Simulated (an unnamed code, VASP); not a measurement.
## TeWSe: VASP beside the unnamed code

INCAR

```
SYSTEM = TeWSe
ALGO     = Normal         ! electronic algorithm
DIPOL    = 0.5 0.5 0.621
EDIFF    = 1E-6           ! SCF threshold, eV
ENCUT    = 400            ! plane-wave cutoff, eV
GGA      = PS             ! functional
GGA_COMPAT= .False.      
IDIPOL   = 3            
ISIF     = 2              ! what is computed and relaxed
ISMEAR   = 0              ! smearing method
IVDW     = 12             ! dispersion correction
LASPH    = .True.         ! aspherical terms in the spheres
LCHARG   = .False.        ! write CHGCAR
LDIPOL   = .True.       
LREAL    = .False.        ! projectors in reciprocal space
LWAVE    = .False.        ! write WAVECAR
NBANDS   = 20             ! bands
NELM     = 120            ! most SCF steps
NELMDL   = -8           
PREC     = Accurate       ! precision mode
SIGMA    = 0.04           ! smearing width, eV
```

KPOINTS

```
k-points
0
Gamma
  12 12 1
  0 0 0
```

Contents of POSCAR:

```
TeWSe
1.0
    3.3444426273      0.0000000000      0.0000000000
   -1.6722213137      2.8963722767      0.0000000000
    0.0000000000      0.0000000000     25.0400000000
Se W Te
1 1 1
Direct
    0.0000000000      0.0000000000      0.5532138378
    0.3333333333      0.6666666667      0.6180037396
    0.0000000000      0.0000000000      0.6930268118
```

Input for the unnamed code:

```yaml
crystal:
  lattice:
    - [3.3444426273, 0.0, 0.0]
    - [-1.6722213137, 2.8963722767, 0.0]
    - [0.0, 0.0, 25.04]
  atoms:
    - { symbol: Se, position: [0.0, 0.0, 0.5532138378] }
    - { symbol: W, position: [0.3333333333, 0.6666666667, 0.6180037396] }
    - { symbol: Te, position: [0.0, 0.0, 0.6930268118] }
basis:
  ecutwfc: 420
kpoints:
  mp_grid: { grid: [12, 12, 1] }
hamiltonian:
  xc: pbesol
  dispersion: d3bj
  pseudopotentials: { kind: paw, paw: { folder: soft_1 } }
scf:
  occupations: { method: gaussian, width: 0.04 }
  n_extra_bands: 7
  max_iter: 160
output:
  forces: true
  eigenvalues: true
  write_density: true
  write_potential: true
  elf: true
  volumetric_format: npy
efield:
  axis: 3
  dipole_correction: true
```

Alike in both runs: task single point; functional PBEsol; dispersion D3(BJ); k mesh 12 × 12 × 1; occupations gaussian, width 0.04 eV; no spin polarisation.

```csv
,VASP,unnamed code
version,VASP 6.6.1,unnamed code
potentials or method,"VASP PAW PBE potentials, release 64 (Se, W_sv, Te)","scalar-relativistic, plane waves, PAW"
plane-wave cutoff (eV),400,420
valence electrons in the cell,26,46
```

The unnamed code gave:

- gap on the k mesh at the Fermi level (eV): 1.50
- least direct gap on the mesh (eV): 1.63
- rms of the force components (eV/Å): 0.044

**Question.** Which values does VASP return?

**Answer.** gap on the k mesh at the Fermi level (eV): 1.51; least direct gap on the mesh (eV): 1.63; rms of the force components (eV/Å): 0.066.

VASP's potentials were made for PBE, not for PBEsol, and the unnamed code warns of the same on its side. Atom by atom the forces differ by 0.024 eV/Å (rms over components). VASP's potentials hold 26 valence electrons a cell and the unnamed code's 46, so a difference there can come from the potentials and not from the codes. The unnamed code's warnings: vacuum below fermi, xc potential rough in thin density.

Neither program's run includes spin-orbit coupling.

Run times:

|  | VASP | unnamed code |
| --- | --- | --- |
| wall time | not given | 9.6 s |
| run on | 1 core | 2 threads |
| processor | AMD EPYC (Zen 3) | Intel Xeon Platinum 8488C (Sapphire Rapids) |
| launch command | `mpirun -np 1 vasp_std > vasp.out` | `dft run input.yaml --threads 2 --pin off --max-ram 5120MiB --backend cpu --events-out ev --progress --plain --runs-dir out` |

Each time is that of a single run on a shared host, so it is rough. A run may also have computed things that aren't shown. The unnamed code was a development build. These times show the scale of the cost.
